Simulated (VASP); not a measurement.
Co:

```
Co
1.0
     2.28685    0.00000    0.00000
     0.00000    2.28685    0.00000
     0.00000    0.00000    2.28685
Co
1
Direct
  0.00000 0.00000 0.00000
```

This isn't the form of Co at room conditions, which is hcp.

```yaml
Program: VASP 6.6.1
Task: relaxation of cell and atoms
Functional: PBEsol
Potentials_or_basis: VASP PAW PBE potentials, release 64 (Co_sv)
Cutoff: 690 eV
k_mesh: 14 × 14 × 14
Occupations: fermi-dirac, width 0.1 eV
Spin: no spin polarisation
```

At the start: pressure -10.0 GPa; volume 11.96 Å³/atom.

Question: Where does the relaxation end?

Answer: Over 3 steps the energy falls by 19.9 meV/atom and the volume is 11.36 Å³/atom (-5.0 %); space group Pm-3m (No. 221, to 0.1 Å) before and after.

Step by step:
```tsv
step	energy change (eV)	largest force (eV/Å)	pressure (GPa)	volume (Å³)
1	0.0000	0.0000	-10.04	11.96
2	0.0074	0.0000	14.36	10.71
3	-0.0199	0.0000	-0.10	11.36
```

Final structure:
```xyz
1
Lattice="2.2479 0.0000 0.0000 0.0000 2.2479 0.0000 0.0000 0.0000 2.2479" Properties=species:S:1:pos:R:3 pbc="T T T"
Co    0.0000    0.0000    0.0000
```

Caveat: the PAW data sets were made with another functional, which shifts forces and pressure a little; the run has no spin polarisation.

The PBEsol cell relaxation behind this took 30 s on one MPI rank of Intel Xeon Platinum 8488C (Sapphire Rapids). Launch command: `mpirun -np 1 vasp_std > vasp.out`. The host was shared, so the time is rough.
